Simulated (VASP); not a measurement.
Here is a VASP 6.6.1 calculation.

Contents of INCAR:

```
PREC = Accurate
ENCUT = 600
EDIFF = 1E-7
ISMEAR = 0
SIGMA = 0.02
LREAL = F
LASPH = T
NELM = 120
ALGO = Normal
ISIF = 3
LWAVE = F
LCHARG = F
GGA = PE
IBRION = 2
NSW = 70
EDIFFG = -0.004
PSTRESS = 9.6
GGA_COMPAT = F
NELMIN = 4
```

Contents of KPOINTS:

```
regular mesh
0
Gamma
  18 18 18
```

Contents of POSCAR:

```
C
1.0
    0.0000000000      1.7825294524      1.7825294524
    1.7825294524      0.0000000000      1.7825294524
    1.7825294524      1.7825294524      0.0000000000
C
2
Direct
    0.0000000000      0.0000000000      0.0000000000
    0.2500000000      0.2500000000      0.2500000000
```

Potentials or basis: VASP PAW PBE potentials, release 64 (C).

Launch:

```sh
$ cat potpaw_PBE.64/C/POTCAR > POTCAR
$ mpirun -np 1 vasp_std > vasp.out
```

(1) Predict the space group after relaxing (to 0.1 Å).

(2) Estimate the relaxed volume.

Answers

(1) Fd-3m (No. 227).

(2) 5.68 Å³/atom.

Caveat: the cell is relaxed towards a set pressure, so the run minimises the enthalpy, not the energy.

Cost: the PBE cell relaxation behind this (2 atoms in its input) took 26 s (wall time) on one MPI rank of Intel Xeon (Emerald Rapids). The host was shared, so the time is rough.
